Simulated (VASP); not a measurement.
# Ga16HN16 (a cell with a defect) in VASP: single point with PBE

Aim: the single point of Ga16HN16 (a cell with a defect) with PBE.

All numbers are computed with VASP 6.6.1; they aren't measurements. Logs are shortened: lines on timing, memory, paths and dates and some standing lists are left out, and cuts for length are marked.

**1. The cell of the first run**

The cell holds a defect, 33 atoms: a = 6.437 Å, b = 6.437 Å, c = 10.487 Å, α = 90.00°, β = 90.00°, γ = 120.00°.

**2. Single point, PBE**

Input file INCAR:

```
PREC = Accurate ; ENCUT = 520
EDIFF = 1E-6 ; ISMEAR = -1
SIGMA = 0.01 ; LREAL = Auto
LASPH = T ; NELM = 120
ALGO = Normal ; ISIF = 2
LWAVE = F ; LCHARG = F
GGA = PE ; NBANDS = 166
NELECT = 290.0 ; GGA_COMPAT = F
```

Input file KPOINTS:

```
Automatic mesh
0
Gamma
  2 2 2
  0.5 0.5 0.5
```

Input file POSCAR:

```
Ga16HN16
1.0
    6.4372426918      0.0000000000      0.0000000000
   -3.2186213459      5.5748157015      0.0000000000
    0.0000000000      0.0000000000     10.4870679887
Ga N H
16 16 1
Direct
    0.3298232076      0.1639056365      0.2550715625
    0.1694036192      0.3357306798      0.5241368782
    0.3292767260      0.1443298986      0.7561562664
    0.1612019554      0.3257920596      0.9975445736
    0.3443592531      0.6830595265      0.2274194145
    0.1618455137      0.8357420305      0.5000238390
    0.3189913470      0.6363997111      0.7410522036
    0.1578273210      0.8253787418      0.9958324614
    0.8413611121      0.1657504969      0.2566134365
    0.6627363390      0.3222526574      0.4987880441
    0.8158813062      0.1455677405      0.7559571357
    0.6610685659      0.3248710346      1.0055380576
    0.8329205339      0.6620009561      0.2500575436
    0.6591772706      0.8245378124      0.5002809528
    0.8248521424      0.6495301261      0.7480820076
    0.6634213045      0.8258619955      0.9960409404
    0.3266923945      0.1669635018      0.4424026579
    0.1714111238      0.3381834302      0.1870401964
    0.3325338612      0.1592869653      0.9431786646
    0.1454851080      0.2911447918      0.7140529993
    0.3852556643      0.7785374639      0.4003768359
    0.1592245447      0.8356820482      0.1811921344
    0.3280683977      0.6595716542      0.9372441768
    0.1590798549      0.8169509474      0.6902749882
    0.8401888794      0.1612744276      0.4440197638
    0.6656586588      0.3270014063      0.1930225901
    0.8246259826      0.1588850688      0.9427628239
    0.6578512370      0.3165833108      0.6899238753
    0.8288287900      0.6595565800      0.4385433453
    0.6818450684      0.8383906990      0.1816214693
    0.8249698806      0.6537501148      0.9365625637
    0.6580538342      0.8182548534      0.6914041384
    0.2919768165      0.6028748577      0.4345684139
```

Potentials or basis: VASP PAW PBE potentials, release 64 (Ga_d, N, H).

Command:

```console
> cat potpaw_PBE.64/Ga_d/POTCAR potpaw_PBE.64/N/POTCAR potpaw_PBE.64/H/POTCAR > POTCAR
> mpirun -np 1 vasp_std > vasp.out
```

OUTCAR:

```text
PREC = Accurate
   ENCUT = 520
   EDIFF = 1E-6
   ISMEAR = -1
   LREAL = Auto
   LASPH = T
   NELM = 120
   ISIF = 2
   GGA = PE
   NELECT = 290.0

 ion  position               nearest neighbor table
   1  0.330  0.164  0.255-  17 1.96  26 1.98  22 1.99  18 1.99
   2  0.169  0.336  0.524-  33 1.76  20 2.01  17 2.01  25 2.02   7 2.83
   3  0.329  0.144  0.756-  20 1.90  24 1.95  28 1.96  19 1.96
   4  0.161  0.326  0.998-  27 1.96  23 1.97  19 1.97  18 1.99
   5  0.344  0.683  0.227-  21 1.89  30 1.94  22 1.95  18 1.97
   6  0.162  0.836  0.500-  17 1.94  21 1.96  29 1.97  24 2.00
   7  0.319  0.636  0.741-  20 1.95  32 1.96  24 1.97  23 2.06   2 2.83
   8  0.158  0.825  0.996-  19 1.94  22 1.94  31 1.96  23 1.97
   9  0.841  0.166  0.257-  25 1.97  18 1.98  30 1.99  26 1.99
  10  0.663  0.322  0.499-  17 1.97  25 1.97  29 1.98  28 2.00
  11  0.816  0.146  0.756-  20 1.89  32 1.95  27 1.96  28 1.96
  12  0.661  0.325  0.006-  19 1.94  27 1.95  26 1.97  31 1.97
  13  0.833  0.662  0.250-  22 1.96  26 1.96  30 1.96  29 1.98
[... 17 lines left out ...]
  31  0.825  0.654  0.937-   8 1.96  16 1.96  12 1.97  15 1.98
  32  0.658  0.818  0.691-  11 1.95   7 1.96  15 1.96  14 2.00
  33  0.292  0.603  0.435-  21 1.04   2 1.76

  LATTYP: Found a hexagonal cell.
 ALAT       =     6.4372426918
 C/A-ratio  =     1.6291242215

  Lattice vectors:

 A1 = (   6.4372426918,   0.0000000000,   0.0000000000)
 A2 = (  -3.2186213459,   5.5748157015,   0.0000000000)
 A3 = (   0.0000000000,   0.0000000000,  10.4870679887)

Analysis of symmetry for initial positions (statically):
=====================================================================
 Subroutine PRICEL returns:
 Original cell was already a primitive cell.

 Routine SETGRP: Setting up the symmetry group for a
 hexagonal supercell.

 Subroutine GETGRP returns: Found  1 space group operations
 (whereof  1 operations were pure point group operations)
 out of a pool of 24 trial point group operations.

The static configuration has the point symmetry C_1 .

Analysis of symmetry for dynamics (positions and initial velocities):
=====================================================================
 Subroutine PRICEL returns:
 Original cell was already a primitive cell.

 Routine SETGRP: Setting up the symmetry group for a
 hexagonal supercell.

 Subroutine GETGRP returns: Found  1 space group operations
 (whereof  1 operations were pure point group operations)
 out of a pool of 24 trial point group operations.

The dynamic configuration has the point symmetry C_1 .

 Subroutine INISYM returns: Found  1 space group operations
 (whereof  1 operations are pure point group operations),
 and found     1 'primitive' translations

----------------------------------------------------------------------------------------

                                     Primitive cell

  volume of cell :     376.3436

  direct lattice vectors                    reciprocal lattice vectors
     6.437242692  0.000000000  0.000000000     0.155346015  0.089689064  0.000000000
    -3.218621346  5.574815702  0.000000000     0.000000000  0.179378127  0.000000000
     0.000000000  0.000000000 10.487067989     0.000000000  0.000000000  0.095355537

  length of vectors
     6.437242692  6.437242692 10.487067989     0.179378127  0.179378127  0.095355537

  position of ions in fractional coordinates (direct lattice)
     0.329823208  0.163905636  0.255071562
     0.169403619  0.335730680  0.524136878
     0.329276726  0.144329899  0.756156266
     0.161201955  0.325792060  0.997544574
     0.344359253  0.683059527  0.227419414
     0.161845514  0.835742031  0.500023839
[... 25 lines left out ...]
     0.658053834  0.818254853  0.691404138
     0.291976816  0.602874858  0.434568414

  ion indices of the primitive-cell ions
   primitive index   ion index
                 1           1
                 2           2
                 3           3
                 4           4
                 5           5
                 6           6
[... 25 lines left out ...]
                32          32
                33          33

----------------------------------------------------------------------------------------

 KPOINTS: Automatic mesh

Automatic generation of k-mesh.
 Grid dimensions read from file:
 generate k-points for:    2    2    2

 Generating k-lattice:

  Cartesian coordinates                     Fractional coordinates (reciprocal lattice)
     0.077673008  0.044844532  0.000000000     0.500000000 -0.000000000  0.000000000
     0.000000000  0.089689064  0.000000000     0.000000000  0.500000000  0.000000000
     0.000000000  0.000000000  0.047677769     0.000000000  0.000000000  0.500000000

  Length of vectors
     0.089689064  0.089689064  0.047677769

  Shift w.r.t. Gamma in fractional coordinates (k-lattice)
     0.500000000  0.500000000  0.500000000

 Subroutine IBZKPT returns following result:
 ===========================================

 Found     12 irreducible k-points:

 Following reciprocal coordinates:
            Coordinates               Weight
  0.250000  0.250000  0.250000      2.000000
 -0.250000  0.500000  0.250000      2.000000
  0.500000  0.250000  0.250000      2.000000
 -0.250000 -0.250000  0.250000      2.000000
  0.250000  0.500000  0.250000      2.000000
  0.500000 -0.250000  0.250000      2.000000
 -0.250000  0.250000  0.250000      2.000000
 -0.250000  0.000000  0.250000      2.000000
  0.000000 -0.250000  0.250000      2.000000
  0.250000 -0.250000  0.250000      2.000000
  0.250000 -0.000000  0.250000      2.000000
  0.000000  0.250000  0.250000      2.000000
   k-points           NKPTS =     12   k-points in BZ     NKDIM =     12   number of bands    NBANDS=    166
   number of dos      NEDOS =    301   number of ions     NIONS =     33
   total plane-waves  NPLWV = 184320
   dimension x,y,z NGX =    48 NGY =   48 NGZ =   80
   dimension x,y,z NGXF=    96 NGYF=   96 NGZF=  160
   ions per type =              16  16   1
   NGX,Y,Z   is equivalent  to a cutoff of  12.40, 12.40, 12.68 a.u.
   NGXF,Y,Z  is equivalent  to a cutoff of  24.79, 24.79, 25.36 a.u.
 SYSTEM =  unknown system
   PREC   = accura    normal or accurate (medium, high low for compatibility)
   ISTART =      0    job   : 0-new  1-cont  2-samecut
   ICHARG =      2    charge: 1-file 2-atom 10-const
   ISPIN  =      1    spin polarized calculation?
   LNONCOLLINEAR =      F non collinear calculations
   LSORBIT =      F    spin-orbit coupling
   LASPH  =      T    aspherical Exc in radial PAW
   ENCUT  =  520.0 eV  38.22 Ry    6.18 a.u.  11.97 11.97 19.50*2*pi/ulx,y,z
   NELM   =    120;   NELMIN=  2; NELMDL= -5     # of ELM steps
   EDIFF  = 0.1E-05   stopping-criterion for ELM
   LREAL  =      T    real-space projection
   EDIFFG = 0.1E-04   stopping-criterion for IOM
   NSW    =      0    number of steps for IOM
   IBRION =     -1    ionic relax: 0-MD 1-quasi-New 2-CG
   NFREE  =      0    steps in history (QN), initial steepest desc. (CG)
   ISIF   =      2    stress and relaxation
   ISYM   =      2    0-nonsym 1-usesym 2-fastsym
   POTIM  = 0.5000    time-step for ionic-motion
   TEBEG  =    0.0;   TEEND  =   0.0 temperature during run
   PSTRESS=    0.0 pullay stress
   NELECT =     290.0000    total number of electrons
   NUPDOWN=      -1.0000    fix difference up-down
   EMIN   =  10.00;   EMAX   =-10.00  energy-range for DOS
   EFERMI =   0.00;   METHOD = LEGACY
   ISMEAR =    -1;   SIGMA  =   0.01  broadening in eV -4-tet -1-fermi 0-gaus
   EFERMI_NEDOS =   21; number of points for ismear=-14 and -15
   IALGO  =     38    algorithm
   IMIX   =      4    mixing-type and parameters
     AMIX     =   0.40;   BMIX     =  1.00
     AMIX_MAG =   1.60;   BMIX_MAG =  1.00
  volume/ion in A,a.u.               =      11.40        76.96
  Fermi-wavevector in a.u.,A,eV,Ry     =   1.500880  2.836252 30.649043  2.252641
  Thomas-Fermi vector in A             =   2.612323
   LORBIT       =      0    0 simple, 1 ext, 2 COOP (PROOUT), +10 PAW based schemes
   GGA     = PE    functional components
   LHFCALC =     F    Hartree Fock is set to
   AEXX    =    0.0000 exact exchange contribution
   IVDW    =     0    specifies the selected vdW correction
   LEPSILON=     F    determine dielectric tensor
   LRPA    =     F    only Hartree local field effects (RPA)
 non-spin polarized calculation
  energy-cutoff  :      520.00
  volume of cell :      376.34
 maximum number of plane-waves:     10144
   NGX = 23   NGY = 23   NGZ = 39

 number of electron     289.9999973 magnetization

 Free energy of the ion-electron system (eV)
  ---------------------------------------------------
  ext. energy  EPLUGINS =         0.00000000
  ---------------------------------------------------
  free energy    TOTEN  =      -187.07088882 eV

  energy without entropy =     -187.07088882  energy(sigma->0) =     -187.07088882

 E-fermi :   7.9183     XC(G=0): -11.5948

 val. band max:        7.6724824202   @ k =   0.2500   0.5000   0.2500
 cond. band min:       8.2361066701   @ k =  -0.2500   0.2500   0.2500
 fundamental gap:      0.5636242500
 Fermi energy:         7.9182616633

 k-point     1 :       0.2500    0.2500    0.2500
  band No.  band energies     occupation
      1     -10.8045      2.00000
      2     -10.3702      2.00000
      3     -10.1422      2.00000
      4     -10.1118      2.00000
      5     -10.0719      2.00000
      6      -9.9684      2.00000
[... 149 lines left out ...]
    156      10.9030      0.00000
    157      11.1295      0.00000
[... 1758 lines left out ...]
    156      10.3274      0.00000
    157      10.3758      0.00000
 [bands above 157 left out]

------------------------ aborting loop because EDIFF is reached ----------------------------------------

  FORCE on cell =-STRESS in cart. coord.  units (eV):
  Direction    XX          YY          ZZ          XY          YZ          ZX
  --------------------------------------------------------------------------------------
  -------------------------------------------------------------------------------------
  Total       18.0745441     24.4756794     23.2648047     -0.3401077     -5.1512115      0.0810419
  in kB       76.9473118    104.1983535     99.0433938     -1.4479135    -21.9298409      0.3450132
  external PRESSURE =      93.3963530 kB  Pullay stress =       0.0000000 kB

 VOLUME and BASIS-vectors are now :
 -----------------------------------------------------------------------------
  energy-cutoff  :      520.00
  volume of cell :      376.34
      direct lattice vectors                 reciprocal lattice vectors
     6.437242692  0.000000000  0.000000000     0.155346015  0.089689064  0.000000000
    -3.218621346  5.574815702  0.000000000     0.000000000  0.179378127  0.000000000
     0.000000000  0.000000000 10.487067989     0.000000000  0.000000000  0.095355537

 POSITION                                       TOTAL-FORCE (eV/Angst)
 -----------------------------------------------------------------------------------
      1.59560      0.91374      2.67495        -0.023158      0.048934     -0.014148
      0.00990      1.87164      5.49666        -0.022826     -0.518688      0.042314
      1.65509      0.80461      7.92986        -0.047279      0.037355      0.131420
     -0.01091      1.81623     10.46132         0.060809     -0.048601      0.028104
      0.01821      3.80793      2.38496        -0.060487      0.002047     -0.048369
     -1.64810      4.65911      5.24378        -0.028621      0.073870      0.047284
[... 25 lines left out ...]
      1.60240      4.56162      7.25080        -0.053061     -0.177195     -0.252649
     -0.06090      3.36092      4.55735         0.004197      0.055113     -0.100441
 -----------------------------------------------------------------------------------
    total drift:                                0.002273      0.002749      0.003307

  FREE ENERGIE OF THE ION-ELECTRON SYSTEM (eV)
  ---------------------------------------------------
  free  energy   TOTEN  =      -187.0708888212 eV

  energy  without entropy=     -187.0708888212  energy(sigma->0) =     -187.07088882
```

It took 52 min on 1 thread of AMD EPYC 7R43 (Zen 3), shared host; peak memory 0.69 GiB.

Results:

| Property | Result |
| --- | --- |
| Free energy | -187.0709 eV |
| Largest force | 0.521 eV/Å |

Forces in eV/Å, atoms in the order of the input:
```
Ga  -0.023  0.049 -0.014
Ga  -0.023 -0.519  0.042
Ga  -0.047  0.037  0.131
Ga   0.061 -0.049  0.028
Ga  -0.060  0.002 -0.048
Ga  -0.029  0.074  0.047
Ga  -0.069  0.153  0.252
Ga   0.035 -0.004  0.080
Ga  -0.122  0.004 -0.031
Ga   0.053 -0.036  0.085
Ga  -0.023 -0.013  0.095
Ga   0.079 -0.035  0.036
Ga  -0.043  0.032 -0.006
Ga   0.258  0.316  0.102
Ga  -0.065  0.069  0.151
Ga   0.099 -0.015  0.049
N   -0.142  0.159  0.100
N    0.013  0.040  0.065
N    0.007 -0.016 -0.045
N    0.070  0.079 -0.205
N   -0.049 -0.170  0.128
N   -0.060  0.005 -0.146
N    0.000 -0.016 -0.098
N    0.091 -0.076 -0.196
N    0.044  0.167  0.066
N    0.018  0.005  0.078
N   -0.077  0.052  0.013
N    0.027 -0.006 -0.138
N    0.004 -0.057 -0.035
N    0.011 -0.102 -0.115
N    0.013 -0.009 -0.120
N   -0.053 -0.177 -0.253
H    0.004  0.055 -0.100
```

Levels at points of the mesh, in eV from the Fermi level:
```tsv
k point	band 143	band 144	band 145	band 146	band 147	band 148
(0.25, 0.25, 0.25)	-3.45	-3.32	-0.29	1.11	1.60	1.92
```

Caveat: the k points lie up to 0.56 Å⁻¹ apart; the cell carries a net charge on a neutralising background, which shifts energy and pressure; the cell is charged against a uniform background, so pressure and absolute levels hang on convention.
